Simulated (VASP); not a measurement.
# Zr3Si2 (P42_12) in VASP: a series of runs

The runs below take Zr3Si2 through single point, with PBEsol.

Program: VASP 6.6.1. These are calculated values, not measurements. Logs are shortened: lines on timing, memory, paths and dates and some standing lists are left out, and cuts for length are marked.

### 1 The cell of the first run

The structure is tetragonal, space group P42_12 (No. 90). The conventional cell has a = 7.066 Å, b = 7.066 Å, c = 3.644 Å, α = 90.00°, β = 90.00°, γ = 90.00°. Within 3.7 Å of Zr (site symmetry 2) lie 6 Si at 2.73 to 2.80 Å and 11 Zr at 3.12 to 3.69 Å. Zr (site symmetry 4) has 4 Si at 2.81 Å and 10 Zr at 3.12 to 3.64 Å within 3.7 Å. Si (site symmetry 2) has 1 Si at 2.45 Å and 8 Zr at 2.73 to 2.81 Å within 3.2 Å.

### 2 Single point, PBEsol (atoms displaced along a vibrational mode)

The input, INCAR:

```
SYSTEM = Zr3Si2
PREC = Accurate ; ENCUT = 520
EDIFF = 1E-7 ; ISMEAR = 0
SIGMA = 0.15 ; LREAL = .False.
LASPH = .True. ; NELM = 100
ALGO = Fast ; ISIF = 2
LWAVE = .False. ; LCHARG = .True.
GGA = PS ; LELF = .True.
LVHAR = .True. ; NBANDS = 55
```

The input, KPOINTS:

```
regular mesh
0
Gamma
  6 6 12
  0 0 0
```

The input, POSCAR:

```
Zr3Si2
1.0
    7.0655778271      0.0000000000      0.0000000000
    0.0000000000      7.0655778271      0.0000000000
    0.0000000000      0.0000000000      3.6444907296
Zr Si
6 4
Direct
    0.1744786434      0.6744786434      0.5000000000
    0.8255213566      0.3255213566      0.5000000000
    0.3255213566      0.1744786434      0.5000000000
    0.6744786434      0.8255213566      0.5000000000
    0.0000000000      0.0000000000      0.0329264111
    0.5000000000      0.5000000000     -0.0329264111
    0.6223900186      0.1223900186      0.0000000000
    0.3776099814      0.8776099814      0.0000000000
    0.8776099814      0.6223900186      0.0000000000
    0.1223900186      0.3776099814      0.0000000000
```

Potentials or basis: VASP PAW PBE potentials, release 64 (Zr_sv, Si).

On the command line:

```
cat potpaw_PBE.64/Zr_sv/POTCAR potpaw_PBE.64/Si/POTCAR > POTCAR
mpirun -np 1 vasp_std > vasp.out
```

OUTCAR:

```text
SYSTEM = Zr3Si2
   PREC = Accurate
   ENCUT = 520
   EDIFF = 1E-7
   ISMEAR = 0
   LREAL = .False.
   LASPH = .True.
   NELM = 100
   ISIF = 2
   GGA = PS

 ion  position               nearest neighbor table
   1  0.174  0.674  0.500-   8 2.73   8 2.73  10 2.80   9 2.80   9 2.80  10 2.80   5 3.12   6 3.12
                             6 3.25   5 3.25   2 3.49   4 3.69   3 3.69   3 3.69   4 3.69
   2  0.826  0.326  0.500-   7 2.73   7 2.73  10 2.80   9 2.80   9 2.80  10 2.80   5 3.12   6 3.12
                             6 3.25   5 3.25   1 3.49   4 3.69   3 3.69   4 3.69   3 3.69
   3  0.326  0.174  0.500-  10 2.73  10 2.73   7 2.80   7 2.80   8 2.80   8 2.80   5 3.12   6 3.12
                             6 3.25   5 3.25   4 3.49   1 3.69   2 3.69   1 3.69   2 3.69
   4  0.674  0.826  0.500-   9 2.73   9 2.73   7 2.80   7 2.80   8 2.80   8 2.80   5 3.12   6 3.12
                             6 3.25   5 3.25   3 3.49   1 3.69   2 3.69   2 3.69   1 3.69
   5  0.000  0.000  0.033-   7 2.81   8 2.81   9 2.81  10 2.81   1 3.12   2 3.12   3 3.12   4 3.12
                             1 3.25   2 3.25   3 3.25   4 3.25
   6  0.500  0.500  0.967-   7 2.81   8 2.81   9 2.81  10 2.81   1 3.12   2 3.12   3 3.12   4 3.12
                             1 3.25   2 3.25   3 3.25   4 3.25
   7  0.622  0.122  0.000-   8 2.45   2 2.73   2 2.73   3 2.80   4 2.80   3 2.80   4 2.80   5 2.81
                             6 2.81
   8  0.378  0.878  0.000-   7 2.45   1 2.73   1 2.73   3 2.80   4 2.80   3 2.80   4 2.80   5 2.81
                             6 2.81
   9  0.878  0.622  0.000-  10 2.45   4 2.73   4 2.73   2 2.80   1 2.80   2 2.80   1 2.80   5 2.81
                             6 2.81
  10  0.122  0.378  0.000-   9 2.45   3 2.73   3 2.73   2 2.80   1 2.80   2 2.80   1 2.80   5 2.81
                             6 2.81

  LATTYP: Found a simple tetragonal cell.
 ALAT       =     7.0655778271
 C/A-ratio  =     0.5158092967

  Lattice vectors:

 A1 = (   7.0655778271,   0.0000000000,   0.0000000000)
 A2 = (   0.0000000000,   7.0655778271,   0.0000000000)
 A3 = (   0.0000000000,   0.0000000000,   3.6444907296)

Analysis of symmetry for initial positions (statically):
=====================================================================
 Subroutine PRICEL returns:
 Original cell was already a primitive cell.

 Routine SETGRP: Setting up the symmetry group for a
 simple tetragonal supercell.

 Subroutine GETGRP returns: Found  8 space group operations
 (whereof  4 operations were pure point group operations)
 out of a pool of 16 trial point group operations.

The static configuration has the point symmetry     .
 The point group associated with its full space group is D_4 .

Analysis of symmetry for dynamics (positions and initial velocities):
=====================================================================
 Subroutine PRICEL returns:
 Original cell was already a primitive cell.

 Routine SETGRP: Setting up the symmetry group for a
 simple tetragonal supercell.

 Subroutine GETGRP returns: Found  8 space group operations
 (whereof  4 operations were pure point group operations)
 out of a pool of 16 trial point group operations.

The dynamic configuration has the point symmetry D_4 .
 The point group associated with its full space group is D_4 .

 Subroutine INISYM returns: Found  8 space group operations
 (whereof  4 operations are pure point group operations),
 and found     1 'primitive' translations

----------------------------------------------------------------------------------------

                                     Primitive cell

  volume of cell :     181.9417

  direct lattice vectors                    reciprocal lattice vectors
     7.065577827  0.000000000  0.000000000     0.141531241  0.000000000  0.000000000
     0.000000000  7.065577827  0.000000000     0.000000000  0.141531241  0.000000000
     0.000000000  0.000000000  3.644490730     0.000000000  0.000000000  0.274386759

  length of vectors
[... 24 lines left out ...]
                 9           9
                10          10

----------------------------------------------------------------------------------------

 KPOINTS: regular mesh

Automatic generation of k-mesh.
 Grid dimensions read from file:
 generate k-points for:    6    6   12

 Generating k-lattice:

  Cartesian coordinates                     Fractional coordinates (reciprocal lattice)
     0.023588540  0.000000000  0.000000000     0.166666667  0.000000000  0.000000000
     0.000000000  0.023588540  0.000000000     0.000000000  0.166666667  0.000000000
     0.000000000  0.000000000  0.022865563     0.000000000  0.000000000  0.083333333

  Length of vectors
     0.023588540  0.023588540  0.022865563

  Shift w.r.t. Gamma in fractional coordinates (k-lattice)
     0.000000000  0.000000000  0.000000000

 Subroutine IBZKPT returns following result:
 ===========================================

 Found     70 irreducible k-points:

 Following reciprocal coordinates:
            Coordinates               Weight
  0.000000  0.000000  0.000000      1.000000
  0.166667  0.000000  0.000000      4.000000
  0.333333  0.000000  0.000000      4.000000
  0.500000  0.000000  0.000000      2.000000
  0.166667  0.166667  0.000000      4.000000
  0.333333  0.166667  0.000000      8.000000
[... 16 lines left out ...]
  0.333333  0.000000  0.166667      8.000000
  0.500000  0.000000  0.166667      4.000000
 [... further k-points ...]
   k-points           NKPTS =     70   k-points in BZ     NKDIM =     70   number of bands    NBANDS=     55
   number of dos      NEDOS =    301   number of ions     NIONS =     10
   total plane-waves  NPLWV =  81648
   dimension x,y,z NGX =    54 NGY =   54 NGZ =   28
   dimension x,y,z NGXF=   108 NGYF=  108 NGZF=   56
   ions per type =               6   4
   NGX,Y,Z   is equivalent  to a cutoff of  12.71, 12.71, 12.77 a.u.
   NGXF,Y,Z  is equivalent  to a cutoff of  25.41, 25.41, 25.54 a.u.
 SYSTEM =  Zr3Si2
   PREC   = accura    normal or accurate (medium, high low for compatibility)
   ISTART =      0    job   : 0-new  1-cont  2-samecut
   ICHARG =      2    charge: 1-file 2-atom 10-const
   ISPIN  =      1    spin polarized calculation?
   LNONCOLLINEAR =      F non collinear calculations
   LSORBIT =      F    spin-orbit coupling
   LASPH  =      T    aspherical Exc in radial PAW
   ENCUT  =  520.0 eV  38.22 Ry    6.18 a.u.  13.14 13.14  6.78*2*pi/ulx,y,z
   NELM   =    100;   NELMIN=  2; NELMDL= -5     # of ELM steps
   EDIFF  = 0.1E-06   stopping-criterion for ELM
   LREAL  =      F    real-space projection
   EDIFFG = 0.1E-05   stopping-criterion for IOM
   NSW    =      0    number of steps for IOM
   IBRION =     -1    ionic relax: 0-MD 1-quasi-New 2-CG
   NFREE  =      0    steps in history (QN), initial steepest desc. (CG)
   ISIF   =      2    stress and relaxation
   ISYM   =      2    0-nonsym 1-usesym 2-fastsym
   POTIM  = 0.5000    time-step for ionic-motion
   TEBEG  =    0.0;   TEEND  =   0.0 temperature during run
   PSTRESS=    0.0 pullay stress
   NELECT =      88.0000    total number of electrons
   NUPDOWN=      -1.0000    fix difference up-down
   EMIN   =  10.00;   EMAX   =-10.00  energy-range for DOS
   EFERMI =   0.00;   METHOD = LEGACY
   ISMEAR =     0;   SIGMA  =   0.15  broadening in eV -4-tet -1-fermi 0-gaus
   EFERMI_NEDOS =   21; number of points for ismear=-14 and -15
   IALGO  =     68    algorithm
   IMIX   =      4    mixing-type and parameters
     AMIX     =   0.40;   BMIX     =  1.00
     AMIX_MAG =   1.60;   BMIX_MAG =  1.00
  volume/ion in A,a.u.               =      18.19       122.78
  Fermi-wavevector in a.u.,A,eV,Ry     =   1.285065  2.428420 22.468541  1.651391
  Thomas-Fermi vector in A             =   2.417221
   LORBIT       =      0    0 simple, 1 ext, 2 COOP (PROOUT), +10 PAW based schemes
   GGA     = PS    functional components
   LHFCALC =     F    Hartree Fock is set to
   AEXX    =    0.0000 exact exchange contribution
   IVDW    =     0    specifies the selected vdW correction
   LEPSILON=     F    determine dielectric tensor
   LRPA    =     F    only Hartree local field effects (RPA)
 non-spin polarized calculation
 RMM-DIIS sequential band-by-band and
 Gauss-broadening in eV      SIGMA  =   0.15
  energy-cutoff  :      520.00
  volume of cell :      181.94
 maximum number of plane-waves:      4942
 NGX is ok and might be reduce to    54

 number of electron      88.0000000 magnetization

 Free energy of the ion-electron system (eV)
  ---------------------------------------------------
  ext. energy  EPLUGINS =         0.00000000
  ---------------------------------------------------
  free energy    TOTEN  =       -87.03752425 eV

  energy without entropy =      -86.94904717  energy(sigma->0) =      -86.99328571

 E-fermi :   9.6299     XC(G=0): -11.5746

 val. band max:        9.6282288538   @ k =   0.3333   0.0000   0.3333
 cond. band min:       9.6299054708   @ k =   0.3333   0.3333   0.1667
 fundamental gap:      0.0016766170
 Fermi energy:         9.6298539012

 k-point     1 :       0.0000    0.0000    0.0000
  band No.  band energies     occupation
      1     -38.5639      2.00000
      2     -38.5046      2.00000
      3     -38.5042      2.00000
      4     -38.5042      2.00000
      5     -38.4249      2.00000
      6     -38.3826      2.00000
[... 1381 lines left out ...]
     54      12.6700      0.00000
     55      12.7220      0.00000

 [... further k-points ...]

------------------------ aborting loop because EDIFF is reached ----------------------------------------

  FORCE on cell =-STRESS in cart. coord.  units (eV):
  Direction    XX          YY          ZZ          XY          YZ          ZX
  --------------------------------------------------------------------------------------
  -------------------------------------------------------------------------------------
  Total        0.2035556      0.2035556      0.4575202      0.0000000     -0.0000000      0.0000000
  in kB        1.7925089      1.7925089      4.0289200      0.0000000     -0.0000000      0.0000000
  external PRESSURE =       2.5379793 kB  Pullay stress =       0.0000000 kB

 VOLUME and BASIS-vectors are now :
 -----------------------------------------------------------------------------
  energy-cutoff  :      520.00
  volume of cell :      181.94
      direct lattice vectors                 reciprocal lattice vectors
     7.065577827  0.000000000  0.000000000     0.141531241  0.000000000  0.000000000
     0.000000000  7.065577827  0.000000000     0.000000000  0.141531241  0.000000000
     0.000000000  0.000000000  3.644490730     0.000000000  0.000000000  0.274386759

 POSITION                                       TOTAL-FORCE (eV/Angst)
 -----------------------------------------------------------------------------------
      1.23279      4.76558      1.82225        -0.007287     -0.007287      0.000000
      5.83279      2.30000      1.82225         0.007287      0.007287      0.000000
      2.30000      1.23279      1.82225         0.007287     -0.007287     -0.000000
      4.76558      5.83279      1.82225        -0.007287      0.007287     -0.000000
      0.00000      0.00000      0.12000        -0.000000      0.000000     -0.672223
      3.53279      3.53279      3.52449        -0.000000      0.000000      0.672223
      4.39755      0.86476      0.00000        -0.001889     -0.001889      0.000000
      2.66803      6.20082      0.00000         0.001889      0.001889      0.000000
      6.20082      4.39755      0.00000         0.001889     -0.001889     -0.000000
      0.86476      2.66803      0.00000        -0.001889      0.001889     -0.000000
 -----------------------------------------------------------------------------------
    total drift:                                0.000000     -0.000000      0.000000

  FREE ENERGIE OF THE ION-ELECTRON SYSTEM (eV)
  ---------------------------------------------------
  free  energy   TOTEN  =       -87.0375242461 eV

  energy  without entropy=      -86.9490471704  energy(sigma->0) =      -86.99328571
```

It took 23 min on 1 thread of Intel Xeon Platinum 8559C (Emerald Rapids), shared host; peak memory 0.61 GiB.

What came out:

```yaml
Free_energy: -87.0375 eV
Pressure: 0.3 GPa
Largest_force: 0.672 eV/Å
Band_gap_on_the_k_mesh: zero (bands 44 and 45 overlap by 1.23 eV)
```

Forces in eV/Å, atoms in the order of the input:
```
Zr  -0.007 -0.007  0.000
Zr   0.007  0.007  0.000
Zr   0.007 -0.007  0.000
Zr  -0.007  0.007  0.000
Zr   0.000  0.000 -0.672
Zr   0.000  0.000  0.672
Si  -0.002 -0.002  0.000
Si   0.002  0.002  0.000
Si   0.002 -0.002  0.000
Si  -0.002  0.002  0.000
```

Caveat: the cell differs from its parent crystal (atoms displaced along a vibrational mode); the PAW data sets were made with another functional, which shifts forces and pressure a little.

(Part 1 of 2 ends here.)

The gap in the log of VASP goes by the Fermi energy; the results here count the filled bands.